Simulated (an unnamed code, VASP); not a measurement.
**One calculation of MgCd3S4, two programs**

```
Mg Cd S
1.0
    -2.71915    2.71915    5.44417
     2.71915   -2.71915    5.44417
     2.71915    2.71915   -5.44417
Mg Cd S
1 3 4
Direct
  0.00000 0.00000 0.00000
  0.50000 0.50000 0.00000
  0.75000 0.25000 0.50000
  0.25000 0.75000 0.50000
  0.75817 0.75817 0.00000
  0.24183 0.24183 0.00000
  0.50000 0.00000 0.50000
  0.00000 0.50000 0.50000
```

Alike in both runs: functional PBE; k mesh 4 × 4 × 4; occupations gaussian, width 0.1 eV; no spin polarisation.

The unnamed code relaxed the structure, and its values are those at the end. VASP's run is a single point on that final structure, the one shown.

|  | VASP | unnamed code |
| --- | --- | --- |
| version | VASP 6.6.1 | unnamed code |
| potentials or method | VASP PAW PBE potentials, release 64 (Mg, Cd, S) | scalar-relativistic, plane waves, PAW |
| plane-wave cutoff (eV) | 520 | 420 |
| valence electrons in the cell | 62 | 94 |

```csv
,VASP,unnamed code,unnamed code less VASP
gap on the k mesh at the Fermi level (eV),0.24,0.25,+0.007
least direct gap on the mesh (eV),1.16,1.19,+0.024
pressure (GPa),0.2,0.0,-0.25
rms of the force components (eV/Å),0.009,0.001,-0.0079
```

VASP's potentials hold 62 valence electrons a cell and the unnamed code's 94, so a difference there can come from the potentials and not from the codes.

Cost of the runs:

|  | unnamed code | VASP |
| --- | --- | --- |
| wall time | 16 s | not given |
| run on | 1 thread | 1 core |
| processor | AMD EPYC 9R45 (Zen 5) | Intel Xeon 6975P-C (Granite Rapids) |
| launch command | `dft run input.yaml --threads 1 --pin off --max-ram 2560MiB --backend cpu --events-out ev --progress --plain --runs-dir out` | `mpirun -np 1 vasp_std > vasp.out` |

Each time is that of a single run on a shared host, so it is rough. The unnamed code's time covers its whole relaxation, of 5 steps. The unnamed code was a development build.
